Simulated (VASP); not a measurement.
Li2O:

```
CELL_PARAMETERS angstrom
0.00000 2.34989 2.34989
2.34989 0.00000 2.34989
2.34989 2.34989 0.00000
ATOMIC_POSITIONS crystal
O 0.00000 0.00000 0.00000
Li 0.25000 0.25000 0.25000
Li 0.75000 0.75000 0.75000
```

| Quantity | Value |
| --- | --- |
| Program | VASP 6.6.1 |
| Task | relaxation of cell and atoms |
| Functional | r2SCAN |
| Potentials or basis | VASP PAW PBE potentials, release 64 (O, Li_sv) |
| Cutoff | 1050 eV |
| k mesh | 10 × 10 × 10 |
| Occupations | gaussian, width 0.03 eV |
| Spin | no spin polarisation |

At the start: pressure -6.9 GPa; volume 8.65 Å³/atom.

How do energy, volume and symmetry change on relaxing?

Over 8 steps the energy falls by 14.1 meV/atom and the volume is 7.97 Å³/atom (-7.9 %); space group Fm-3m (No. 225, to 0.1 Å) before and after.

The path:
| step | energy change (eV) | largest force (eV/Å) | pressure (GPa) | volume (Å³) |
| --- | --- | --- | --- | --- |
| 1 | 0.0000 | 0.0000 | -6.85 | 25.95 |
| 2 | -0.0393 | 0.0000 | -2.64 | 24.59 |
| 3 | -0.0377 | 0.0000 | 2.82 | 23.28 |
| 4 | -0.0440 | 0.0000 | -0.04 | 23.93 |
| 5 | -0.0440 | 0.0000 | 0.12 | 23.89 |
| 6 | -0.0440 | 0.0000 | 0.02 | 23.91 |
| 7 | -0.0424 | 0.0000 | 0.04 | 23.91 |
| 8 | -0.0424 | 0.0000 | 0.04 | 23.91 |

Final structure:
```
O Li
1.0
     0.00000    2.28671    2.28671
     2.28671    0.00000    2.28671
     2.28671    2.28671    0.00000
O Li
1 2
Direct
  0.00000 0.00000 0.00000
  0.25000 0.25000 0.25000
  0.75000 0.75000 0.75000
```

Caveat: the PAW data sets were made with another functional, which shifts forces and pressure a little.

Time and hardware: the r2SCAN cell relaxation behind this (3 atoms in its input) took 4 min of wall time on 4 MPI ranks of Intel Xeon Platinum 8488C (Sapphire Rapids). The command was `mpirun -np 4 vasp_std > vasp.out`. The host was shared with other jobs, which can slow a run.
